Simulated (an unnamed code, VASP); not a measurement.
## One calculation of SbBr2, two programs

Contents of INCAR:

```
SYSTEM = SbBr2
PREC = Accurate
ENCUT = 600
EDIFF = 1E-7
ISMEAR = 0
SIGMA = 0.1
LREAL = .False.
LASPH = .True.
NELM = 60
ALGO = Normal
ISIF = 3
LWAVE = .False.
LCHARG = .False.
GGA = PE
IBRION = 2
NSW = 90
EDIFFG = -0.04
```

File KPOINTS:

```
Automatic mesh
0
Gamma
  6 6 6
  0 0 0
```

POSCAR

```
SbBr2
1.0
    2.0503140782      1.1837493850      6.1924730128
   -2.0503140782      1.1837493850      6.1924730128
    0.0000000000     -2.3674987699      6.1924730128
Sb Br
1 2
Direct
    0.0000000000      0.0000000000      0.0000000000
    0.7500000000      0.7500000000      0.7500000000
    0.2500000000      0.2500000000      0.2500000000
```

Input for the unnamed code:

```yaml
crystal:
  lattice:
    - [2.0503140782, 1.183749385, 6.1924730128]
    - [-2.0503140782, 1.183749385, 6.1924730128]
    - [0.0, -2.3674987699, 6.1924730128]
  atoms:
    - { symbol: Sb, position: [0.0, 0.0, 0.0] }
    - { symbol: Br, position: [0.75, 0.75, 0.75] }
    - { symbol: Br, position: [0.25, 0.25, 0.25] }
basis:
  ecutwfc: 420
kpoints:
  mp_grid: { grid: [6, 6, 6] }
hamiltonian:
  xc: pbe
scf:
  occupations: { method: gaussian, width: 0.1 }
  lower_state_search: "off"
output:
  forces: true
  stress: true
  eigenvalues: true
relax:
  adjacent_minimum: "off"
  f_tol: 0.04
  max_steps: 70
  cell: { stress_tol: 0.4 }
```

Alike in both runs: task relaxation of cell and atoms; functional PBE; k mesh 6 × 6 × 6; occupations gaussian, width 0.1 eV; no spin polarisation.

```csv
,VASP,unnamed code
version,VASP 6.6.1,unnamed code
potentials or method,"VASP PAW PBE potentials, release 64 (Sb, Br)","scalar-relativistic, plane waves, PAW"
plane-wave cutoff (eV),600,420
valence electrons in the cell,19,29
```

|  | VASP | unnamed code | unnamed code less VASP |
| --- | --- | --- | --- |
| gap on the k mesh at the Fermi level, each at its own relaxed structure (eV) | none | none | - |
| relaxed volume (Å³/atom) | 37.31 | 38.94 | +1.625 |
| relaxed length of the cell vector where the two differ most in proportion (Å) | 6.588 | 6.846 | +0.2580 |

A gap of «none» marks a metal or a gap that the smearing closes. VASP's potentials hold 19 valence electrons a cell and the unnamed code's 29, so a difference there can come from the potentials and not from the codes.

Spin-orbit coupling is off throughout. Noted on VASP's run: the volume moved by over 15 %.

Cost of the runs:

|  | unnamed code | VASP |
| --- | --- | --- |
| wall time | 10 s | not given |
| run on | 1 thread | 1 core |
| processor | Intel Xeon 6975P-C (Granite Rapids) | Intel Xeon Platinum 8488C (Sapphire Rapids) |
| launch command | `dft run input.yaml --threads 1 --pin off --max-ram 2560MiB --backend cpu --events-out ev --progress --plain --runs-dir out` | `mpirun -np 1 vasp_std > vasp.out` |

Each run was timed once on a shared host, so it is rough. The unnamed code's time covers its whole relaxation, of 5 steps. The unnamed code was a development build.
